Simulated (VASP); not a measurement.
# Al in VASP: notebook, part 2 of 2

VASP 6.6.1. The steps go on from the part before.

### 3 Relaxation of the atoms, PBE

INCAR

```
SYSTEM = Al
PREC = Accurate
ENCUT = 520
EDIFF = 1E-6
ISMEAR = 0
SIGMA = 0.1
LREAL = .False.
LASPH = .True.
NELM = 60
ALGO = Fast
ISIF = 2
LWAVE = .False.
LCHARG = .False.
LDIPOL = .True.
IDIPOL = 3
DIPOL = 0.5 0.5 0.327
GGA = PE
IBRION = 2
NSW = 36
EDIFFG = -0.025
```

KPOINTS

```
Automatic mesh
0
Gamma
  5 5 1
  0 0 0
```

POSCAR

```
Al
1.0
    5.7135165838      0.0000000000      0.0000000000
    0.0000000000      5.7135165838      0.0000000000
    0.0000000000      0.0000000000     19.6746954281
Al
13
Selective dynamics
Direct
    0.2500000000      0.2500000000      0.2033068321  F F F
    0.2500000000      0.7500000000      0.2033068321  F F F
    0.7500000000      0.2500000000      0.2033068321  F F F
    0.7500000000      0.7500000000      0.2033068321  F F F
    0.0000000000      0.0000000000      0.3092728605  F F F
    0.0000000000      0.5000000000      0.3092728605  F F F
    0.5000000000      0.0000000000      0.3092728605  F F F
    0.5000000000      0.5000000000      0.3092728605  F F F
    0.2500000000      0.2500000000      0.4154928577  F F F
    0.2500000000      0.7500000000      0.4154928577  F F F
    0.7500000000      0.2500000000      0.4154928577  F F F
    0.7500000000      0.7500000000      0.4154928577  F F F
    0.2500000000      0.4166666667      0.5398271784  F F T
```

Potentials or basis: VASP PAW PBE potentials, release 64 (Al).

The run is started by

```console
$ cat potpaw_PBE.64/Al/POTCAR > POTCAR
$ mpirun -np 1 vasp_std > vasp.out
```

OUTCAR:

```text
SYSTEM = Al
   PREC = Accurate
   ENCUT = 520
   EDIFF = 1E-6
   ISMEAR = 0
   LREAL = .False.
   LASPH = .True.
   NELM = 60
   ISIF = 2
   GGA = PE
   IBRION = 2
   NSW = 36
   EDIFFG = -0.025

 ion  position               nearest neighbor table
   1  0.250  0.250  0.203-   2 2.86   3 2.86   2 2.86   3 2.86   7 2.90   8 2.90   5 2.90   6 2.90

   2  0.250  0.750  0.203-   1 2.86   4 2.86   1 2.86   4 2.86   7 2.90   8 2.90   5 2.90   6 2.90

   3  0.750  0.250  0.203-   1 2.86   4 2.86   4 2.86   1 2.86   7 2.90   8 2.90   5 2.90   6 2.90
[... 4 lines left out ...]
                            11 2.91  12 2.91   9 2.91  10 2.91
   6  0.000  0.500  0.309-   5 2.86   8 2.86   5 2.86   8 2.86   1 2.90   2 2.90   3 2.90   4 2.90
                            11 2.91  12 2.91   9 2.91  10 2.91
   7  0.500  0.000  0.309-   5 2.86   8 2.86   8 2.86   5 2.86   1 2.90   2 2.90   3 2.90   4 2.90
                            11 2.91  12 2.91   9 2.91  10 2.91
   8  0.500  0.500  0.309-   6 2.86   7 2.86   7 2.86   6 2.86   1 2.90   2 2.90   3 2.90   4 2.90
                            11 2.91  12 2.91   9 2.91  10 2.91
   9  0.250  0.250  0.415-  13 2.63  11 2.86  10 2.86  10 2.86  11 2.86   6 2.91   7 2.91   8 2.91
                             5 2.91
  10  0.250  0.750  0.415-   9 2.86  12 2.86   9 2.86  12 2.86   5 2.91   6 2.91   7 2.91   8 2.91
                            13 3.10
  11  0.750  0.250  0.415-   9 2.86  12 2.86  12 2.86   9 2.86   5 2.91   6 2.91   7 2.91   8 2.91

  12  0.750  0.750  0.415-  10 2.86  11 2.86  11 2.86  10 2.86   5 2.91   6 2.91   7 2.91   8 2.91

  13  0.250  0.417  0.540-   9 2.63  10 3.10

  LATTYP: Found a simple tetragonal cell.
 ALAT       =     5.7135165838
 C/A-ratio  =     3.4435351923

  Lattice vectors:

 A1 = (   5.7135165838,   0.0000000000,   0.0000000000)
 A2 = (   0.0000000000,   5.7135165838,   0.0000000000)
 A3 = (   0.0000000000,   0.0000000000,  19.6746954281)

[... 247 lines left out ...]

 number of electron      38.9999999 magnetization

 dipolmoment           0.000000      0.000000     -0.030470 electrons x Angstroem

 Free energy of the ion-electron system (eV)
  ---------------------------------------------------
  ext. energy  EPLUGINS =         0.00000000
  ---------------------------------------------------
  free energy    TOTEN  =       -43.82749982 eV

  energy without entropy =      -43.81654882  energy(sigma->0) =      -43.82202432

 E-fermi :  -0.0671     XC(G=0):  -4.6620

 val. band max:       -0.1489819706   @ k =   0.0000   0.0000   0.0000
 cond. band min:       0.0236716464   @ k =   0.2000   0.2000   0.0000
 fundamental gap:      0.1726536171
 Fermi energy:        -0.0670928910

 k-point     1 :       0.0000    0.0000    0.0000
  band No.  band energies     occupation
      1     -10.2571      2.00000
      2      -8.2380      2.00000
      3      -5.9607      2.00000
      4      -5.8577      2.00000
      5      -5.7584      2.00000
      6      -5.7431      2.00000
[... 250 lines left out ...]
     25       1.1567      0.00000
     26       1.8762      0.00000

------------------------ aborting loop because EDIFF is reached ----------------------------------------

 vacuum level on the upper side and lower side of the slab       (xc-potential included)        -0.320        -0.092

  FORCE on cell =-STRESS in cart. coord.  units (eV):
  Direction    XX          YY          ZZ          XY          YZ          ZX
  --------------------------------------------------------------------------------------
  -------------------------------------------------------------------------------------
  Total       -8.3722529     -8.0853220     -0.2862637      0.0000000      0.9173182      0.0000000
  in kB      -20.8851653    -20.1693963     -0.7141045      0.0000000      2.2883139      0.0000000
  external PRESSURE =     -13.9228887 kB  Pullay stress =       0.0000000 kB

 VOLUME and BASIS-vectors are now :
 -----------------------------------------------------------------------------
  energy-cutoff  :      520.00
  volume of cell :      642.27
      direct lattice vectors                 reciprocal lattice vectors
     5.713516584  0.000000000  0.000000000     0.175023558  0.000000000  0.000000000
     0.000000000  5.713516584  0.000000000     0.000000000  0.175023558  0.000000000
     0.000000000  0.000000000 19.674695428     0.000000000  0.000000000  0.050826708

 POSITION                                       TOTAL-FORCE (eV/Angst)
 -----------------------------------------------------------------------------------
      1.42838      1.42838      4.00000         0.000000     -0.076617      0.001806
      1.42838      4.28514      4.00000         0.000000      0.084978     -0.015376
      4.28514      1.42838      4.00000         0.000000      0.094375     -0.039513
      4.28514      4.28514      4.00000         0.000000     -0.087833     -0.006713
      0.00000      0.00000      6.08485         0.062066     -0.000547      0.077185
      0.00000      2.85676      6.08485        -0.033004     -0.016234      0.035366
      2.85676      0.00000      6.08485        -0.062066     -0.000547      0.077185
      2.85676      2.85676      6.08485         0.033004     -0.016234      0.035366
      1.42838      1.42838      8.17470         0.000000     -0.324805     -0.603883
      1.42838      4.28514      8.17470         0.000000     -0.028774      0.189297
      4.28514      1.42838      8.17470         0.000000      0.058031      0.168561
      4.28514      4.28514      8.17470         0.000000     -0.058045      0.101617
      1.42838      2.38063     10.61968         0.000000      0.372251     -0.020897
 -----------------------------------------------------------------------------------
    total drift:                               -0.000000      0.000007     -0.000398

  FREE ENERGIE OF THE ION-ELECTRON SYSTEM (eV)
  ---------------------------------------------------
  free  energy   TOTEN  =       -43.8274998238 eV

  energy  without entropy=      -43.8165488172  energy(sigma->0) =      -43.82202432

 reached required accuracy - stopping structural energy minimisation

 vacuum level on the upper side and lower side of the slab         3.889         4.124
```

OSZICAR:

```text
N       E                     dE             d eps       ncg     rms          rms(c)
DAV:   1     0.137502029794E+03    0.13750E+03   -0.11518E+04   468   0.104E+03
DAV:   2    -0.358330121162E+02   -0.17334E+03   -0.16962E+03   598   0.162E+02
DAV:   3    -0.454996925625E+02   -0.96667E+01   -0.94251E+01   614   0.391E+01
DAV:   4    -0.459193362736E+02   -0.41964E+00   -0.41781E+00   792   0.978E+00
[... 22 lines left out ...]
       N       E                     dE             d eps       ncg     rms          rms(c)
DAV:   1    -0.438275001086E+02   -0.30289E-04   -0.16704E-04   546   0.550E-02    0.351E-03
RMM:   2    -0.438275011551E+02   -0.10465E-05   -0.12461E-05   407   0.109E-02    0.273E-03
RMM:   3    -0.438274997473E+02    0.14078E-05   -0.32487E-06   332   0.665E-03    0.120E-03
RMM:   4    -0.438274998238E+02   -0.76459E-07   -0.61097E-07   251   0.397E-03
   2 F= -.43827500E+02 E0= -.43822024E+02  d E =-.297287E-04
```

CONTCAR:

```text
Al
   1.00000000000000
     5.7135165837999997    0.0000000000000000    0.0000000000000000
     0.0000000000000000    5.7135165837999997    0.0000000000000000
     0.0000000000000000    0.0000000000000000   19.6746954281000015
  Al
    13
Selective dynamics
Direct
[... 14 lines left out ...]
  0.00000000E+00  0.00000000E+00  0.00000000E+00
  0.00000000E+00  0.00000000E+00  0.00000000E+00
  0.00000000E+00  0.00000000E+00  0.00000000E+00
  0.00000000E+00  0.00000000E+00  0.00000000E+00
  0.00000000E+00  0.00000000E+00  0.00000000E+00
  0.00000000E+00  0.00000000E+00  0.00000000E+00
  0.00000000E+00  0.00000000E+00  0.00000000E+00
  0.00000000E+00  0.00000000E+00  0.00000000E+00
  0.00000000E+00  0.00000000E+00  0.00000000E+00
  0.00000000E+00  0.00000000E+00  0.00000000E+00
  0.00000000E+00  0.00000000E+00  0.00000000E+00
  0.00000000E+00  0.00000000E+00  0.00000000E+00
  0.00000000E+00  0.00000000E+00  0.00000000E+00
```

Run time: 8.8 min. Hardware: 1 thread of Oxide Virtual Turin-like, shared host; peak memory 0.61 GiB.

Results:

```yaml
Free_energy: -43.8275 eV
Energy_gained_by_relaxing: 0.0 meV/atom
Ionic_steps: 2
Band_gap_on_the_k_mesh: zero (an odd number of electrons rules out a gap without spin polarisation)
```

Final structure:
```xyz
13
Lattice="5.7135 0.0000 0.0000 0.0000 5.7135 0.0000 0.0000 0.0000 19.6747" Properties=species:S:1:pos:R:3 pbc="T T T"
Al    1.4284    1.4284    4.0000
Al    1.4284    4.2851    4.0000
Al    4.2851    1.4284    4.0000
Al    4.2851    4.2851    4.0000
Al    0.0000    0.0000    6.0848
Al    0.0000    2.8568    6.0848
Al    2.8568    0.0000    6.0848
Al    2.8568    2.8568    6.0848
Al    1.4284    1.4284    8.1747
Al    1.4284    4.2851    8.1747
Al    4.2851    1.4284    8.1747
Al    4.2851    4.2851    8.1747
Al    1.4284    2.3806   10.6197
```

### 4 Relaxation of the atoms, PBE

INCAR

```
SYSTEM = Al
  PREC = Accurate
  ENCUT = 520
  EDIFF = 1E-6
  ISMEAR = 0
  SIGMA = 0.1
  LREAL = .FALSE.
  LASPH = .TRUE.
  NELM = 60
  ALGO = Fast
  ISIF = 2
  LWAVE = .FALSE.
  LCHARG = .FALSE.
  LDIPOL = .TRUE.
  IDIPOL = 3
  DIPOL = 0.5 0.5 0.328
  GGA = PE
  IBRION = 2
  NSW = 36
  EDIFFG = -0.025
```

KPOINTS

```
regular mesh
0
G
  5 5 1
  0 0 0
```

POSCAR, as its differences from that of step 3:

```diff
@@ -21,2 +21,2 @@
     0.7500000000      0.7500000000      0.4154928577  F F F
-    0.2500000000      0.4166666667      0.5398271784  F F T
+    0.2500000000      0.3333333333      0.5469429176  F F T
```

Potentials or basis: VASP PAW PBE potentials, release 64 (Al).

The run is started by

```console
$ cat potpaw_PBE.64/Al/POTCAR > POTCAR
$ mpirun -np 1 vasp_std > vasp.out
```

OUTCAR:

```text
SYSTEM = Al
   PREC = Accurate
   ENCUT = 520
   EDIFF = 1E-6
   ISMEAR = 0
   LREAL = .FALSE.
   LASPH = .TRUE.
   NELM = 60
   ISIF = 2
   GGA = PE
   IBRION = 2
   NSW = 36
   EDIFFG = -0.025

 ion  position               nearest neighbor table
   1  0.250  0.250  0.203-   2 2.86   3 2.86   2 2.86   3 2.86   7 2.90   8 2.90   5 2.90   6 2.90

   2  0.250  0.750  0.203-   1 2.86   4 2.86   1 2.86   4 2.86   7 2.90   8 2.90   5 2.90   6 2.90

   3  0.750  0.250  0.203-   1 2.86   4 2.86   4 2.86   1 2.86   7 2.90   8 2.90   5 2.90   6 2.90
[... 15 lines left out ...]
  11  0.750  0.250  0.415-   9 2.86  12 2.86  12 2.86   9 2.86   5 2.91   6 2.91   7 2.91   8 2.91

  12  0.750  0.750  0.415-  10 2.86  11 2.86  11 2.86  10 2.86   5 2.91   6 2.91   7 2.91   8 2.91

[... 315 lines left out ...]
  free energy    TOTEN  =       -43.66853018 eV

  energy without entropy =      -43.65397862  energy(sigma->0) =      -43.66125440

 E-fermi :  -0.0577     XC(G=0):  -4.6857

 val. band max:       -0.0948530476   @ k =   0.0000   0.0000   0.0000
 cond. band min:      -0.0166014861   @ k =   0.4000   0.4000   0.0000
 fundamental gap:      0.0782515615
 Fermi energy:        -0.0577236166

 k-point     1 :       0.0000    0.0000    0.0000
  band No.  band energies     occupation
      1     -10.2043      2.00000
      2      -8.1706      2.00000
      3      -5.8992      2.00000
      4      -5.8011      2.00000
      5      -5.6957      2.00000
      6      -5.6919      2.00000
[... 250 lines left out ...]
     25       1.2079      0.00000
     26       1.7900      0.00000

------------------------ aborting loop because EDIFF is reached ----------------------------------------

 vacuum level on the upper side and lower side of the slab       (xc-potential included)        -0.401        -0.049

  FORCE on cell =-STRESS in cart. coord.  units (eV):
  Direction    XX          YY          ZZ          XY          YZ          ZX
  --------------------------------------------------------------------------------------
  -------------------------------------------------------------------------------------
  Total       -8.3717341     -8.3392706     -0.2795300      0.0000000      0.6443024      0.0000000
  in kB      -20.8838711    -20.8028888     -0.6973070      0.0000000      1.6072571      0.0000000
  external PRESSURE =     -14.1280223 kB  Pullay stress =       0.0000000 kB
[... 28 lines left out ...]
  FREE ENERGIE OF THE ION-ELECTRON SYSTEM (eV)
  ---------------------------------------------------
  free  energy   TOTEN  =       -43.6685301750 eV

  energy  without entropy=      -43.6539786157  energy(sigma->0) =      -43.66125440

 reached required accuracy - stopping structural energy minimisation

 vacuum level on the upper side and lower side of the slab         3.798         4.167
```

CONTCAR:

```text
Al
   1.00000000000000
     5.7135165837999997    0.0000000000000000    0.0000000000000000
     0.0000000000000000    5.7135165837999997    0.0000000000000000
     0.0000000000000000    0.0000000000000000   19.6746954281000015
  Al
    13
Selective dynamics
Direct
[... 14 lines left out ...]
  0.00000000E+00  0.00000000E+00  0.00000000E+00
  0.00000000E+00  0.00000000E+00  0.00000000E+00
  0.00000000E+00  0.00000000E+00  0.00000000E+00
  0.00000000E+00  0.00000000E+00  0.00000000E+00
  0.00000000E+00  0.00000000E+00  0.00000000E+00
  0.00000000E+00  0.00000000E+00  0.00000000E+00
  0.00000000E+00  0.00000000E+00  0.00000000E+00
  0.00000000E+00  0.00000000E+00  0.00000000E+00
  0.00000000E+00  0.00000000E+00  0.00000000E+00
  0.00000000E+00  0.00000000E+00  0.00000000E+00
  0.00000000E+00  0.00000000E+00  0.00000000E+00
  0.00000000E+00  0.00000000E+00  0.00000000E+00
  0.00000000E+00  0.00000000E+00  0.00000000E+00
```

Run time: 8.9 min. Hardware: 1 thread of Oxide Virtual Turin-like, shared host; peak memory 0.61 GiB.

Results:

- Free energy: -43.6685 eV
- Energy gained by relaxing: 0.0 meV/atom
- Ionic steps: 3
- Band gap on the k mesh: zero (an odd number of electrons rules out a gap without spin polarisation)

The path:
| step | energy change (eV) | largest force on free atoms (eV/Å) | pressure (GPa) |
| --- | --- | --- | --- |
| 1 | 0.0000 | 0.0473 | -1.42 |
| 2 | -0.0001 | 0.0373 | -1.42 |
| 3 | -0.0003 | 0.0072 | -1.41 |

Final structure:
```yaml
crystal:
  lattice:
    - [5.71352, 0.00000, 0.00000]
    - [0.00000, 5.71352, 0.00000]
    - [0.00000, 0.00000, 19.67470]
  atoms:
    - { symbol: Al, position: [0.25000, 0.25000, 0.20331] }
    - { symbol: Al, position: [0.25000, 0.75000, 0.20331] }
    - { symbol: Al, position: [0.75000, 0.25000, 0.20331] }
    - { symbol: Al, position: [0.75000, 0.75000, 0.20331] }
    - { symbol: Al, position: [0.00000, 0.00000, 0.30927] }
    - { symbol: Al, position: [0.00000, 0.50000, 0.30927] }
    - { symbol: Al, position: [0.50000, 0.00000, 0.30927] }
    - { symbol: Al, position: [0.50000, 0.50000, 0.30927] }
    - { symbol: Al, position: [0.25000, 0.25000, 0.41549] }
    - { symbol: Al, position: [0.25000, 0.75000, 0.41549] }
    - { symbol: Al, position: [0.75000, 0.25000, 0.41549] }
    - { symbol: Al, position: [0.75000, 0.75000, 0.41549] }
    - { symbol: Al, position: [0.25000, 0.33333, 0.54648] }
```

### 5 The runs side by side

| cell | gap on the mesh (eV) |
| --- | --- |
| atoms relaxed, atomic positions A | none |
| atoms relaxed, atomic positions B | none |
| atoms relaxed, atomic positions C | none |

Alike in all rows: task relaxation of the atoms; level PBE; potentials or basis VASP PAW PBE potentials, release 64 (Al); no spin polarisation; k mesh 5 × 5 × 1; cutoff (eV) 520; smearing gaussian 0.1 eV.

Caveats: the relaxation stopped at its first step, so nothing moved (at least some runs).

Absolute energies hang on the potentials; compare differences alone.

The gap in the log of VASP goes by the Fermi energy; the results here count the filled bands.